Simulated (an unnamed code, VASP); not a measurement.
## MgO in VASP and in the unnamed code

Contents of INCAR:

```
PREC = Accurate
ENCUT = 520
EDIFF = 1E-7
ISMEAR = 0
SIGMA = 0.05
LREAL = F
LASPH = T
NELM = 100
ALGO = Normal
ISIF = 2
LWAVE = F
LCHARG = F
NBANDS = 26
```

File KPOINTS:

```
regular mesh
0
Gamma
  6 6 6
```

The input POSCAR:

```
MgO
1.0
    4.1607146133      0.0000000000      0.0000000000
    0.0000000000     -4.1607146133      0.0000000000
    0.0000000000      0.0000000000     -4.1607146133
Mg O
4 4
Direct
    0.0000000000      1.0000000000      1.0999828247
    0.5000000000      0.5000000000      1.0000000000
    0.5000000000      1.0000000000      0.5000000000
    0.0000000000      0.5000000000      0.5000000000
    0.5000000000      0.0000000000      0.0000000000
    0.0000000000      0.5000000000      0.0000000000
    0.0000000000      0.0000000000      0.5000000000
    0.5000000000      0.5000000000      0.5000000000
```

Input for the unnamed code:

```yaml
crystal:
  lattice:
    - [4.1607146133, 0.0, 0.0]
    - [0.0, -4.1607146133, 0.0]
    - [0.0, 0.0, -4.1607146133]
  atoms:
    - { symbol: Mg, position: [0.0, 1.0, 1.0999828247] }
    - { symbol: Mg, position: [0.5, 0.5, 1.0] }
    - { symbol: Mg, position: [0.5, 1.0, 0.5] }
    - { symbol: Mg, position: [0.0, 0.5, 0.5] }
    - { symbol: O, position: [0.5, 0.0, 0.0] }
    - { symbol: O, position: [0.0, 0.5, 0.0] }
    - { symbol: O, position: [0.0, 0.0, 0.5] }
    - { symbol: O, position: [0.5, 0.5, 0.5] }
basis:
  ecutwfc: 420
kpoints:
  mp_grid: { grid: [6, 6, 6] }
hamiltonian:
  xc: lda
  pseudopotentials: { kind: paw, paw: { folder: soft_1 } }
scf:
  occupations: { method: gaussian, width: 0.05 }
output:
  forces: true
  stress: true
  eigenvalues: true
  write_density: true
  write_potential: true
  elf: true
  volumetric_format: npy
```

Alike in both runs: task single point; functional LDA; k mesh 6 × 6 × 6; occupations gaussian, width 0.05 eV; no spin polarisation.

|  | VASP | unnamed code |
| --- | --- | --- |
| version | VASP 6.6.1 | unnamed code |
| potentials or method | VASP PAW LDA potentials, release 64 (Mg, O), cutoff 520 eV | scalar-relativistic, plane waves, PAW |
| valence electrons in the cell | 32 | 64 |

VASP gave:

- gap on the k mesh at the Fermi level (eV): 4.98
- least direct gap on the mesh (eV): 4.98
- pressure (GPa): 5.5
- traceless stress, the component that is largest in VASP (GPa): 13.54
- rms of the force components (eV/Å): 2.039

Task: Which values does the unnamed code return?

Result: gap on the k mesh at the Fermi level (eV): 4.98; least direct gap on the mesh (eV): 4.98; pressure (GPa): 6.9; traceless stress, the component that is largest in VASP (GPa): 12.79; rms of the force components (eV/Å): 1.940.

LDA's correlation is that of Perdew and Zunger in VASP and of Perdew and Wang (1992) in the unnamed code. Atom by atom the forces differ by 0.102 eV/Å (rms over components). VASP's potentials hold 32 valence electrons a cell and the unnamed code's 64, so a difference there can come from the potentials and not from the codes.

Cost of the runs:

|  | VASP | unnamed code |
| --- | --- | --- |
| wall time | not given | 13 s |
| run on | 1 core | 2 threads |
| processor | Intel Xeon Platinum 8488C (Sapphire Rapids) | Arm Neoverse N1 |
| launch command | `mpirun -np 1 vasp_std > vasp.out` | `dft run input.yaml --threads 2 --pin off --max-ram 4096MiB --backend cpu --events-out ev --progress --plain --runs-dir out` |

Each time is that of a single run on a host shared with other jobs, which can slow it. A time includes anything else that the run computed. The unnamed code was a development build. These times show the scale of the cost.
